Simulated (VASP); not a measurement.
Input of a VASP 6.6.1 run:

The input INCAR:

```
  PREC = Accurate
  ENCUT = 500
  EDIFF = 1E-7
  ISMEAR = 0
  SIGMA = 0.1
  LREAL = F
  LASPH = T
  NELM = 120
  ALGO = Normal
  ISIF = 3
  LWAVE = F
  LCHARG = F
  GGA = PS
  IBRION = 2
  NSW = 70
  EDIFFG = -0.004
  PSTRESS = 750.0
  GGA_COMPAT = F
  NELMIN = 4
```

Contents of KPOINTS:

```
Automatic mesh
0
Gamma
  20 20 20
```

File POSCAR:

```
Se
1.0
   -1.4889796304      1.4889796304      1.4889796304
    1.4889796304     -1.4889796304      1.4889796304
    1.4889796304      1.4889796304     -1.4889796304
Se
1
Direct
    0.0000000000      0.0000000000      0.0000000000
```

Potentials or basis: VASP PAW PBE potentials, release 64 (Se).

Command:

```sh
$ cat potpaw_PBE.64/Se/POTCAR > POTCAR
$ mpirun -np 1 vasp_std > vasp.out
```

Problem. Estimate the band gap on the k mesh.

Solution. Zero (bands 3 and 4 overlap by 12.61 eV).

Problem. Predict the relaxed volume.

Solution. 13.24 Å³/atom.

Final structure:
```yaml
crystal:
  lattice:
    - [-1.49049, 1.49049, 1.49049]
    - [1.49049, -1.49049, 1.49049]
    - [1.49049, 1.49049, -1.49049]
  atoms:
    - { symbol: Se, position: [0.00000, 0.00000, 0.00000] }
```

Caveat: the cell is relaxed towards a set pressure, so the run minimises the enthalpy, not the energy; the PAW data sets were made with another functional, which shifts forces and pressure a little.

The PBEsol cell relaxation behind this took 72 s (wall time) on one MPI rank of Intel Xeon 8481C. The host was shared, so the time is rough.
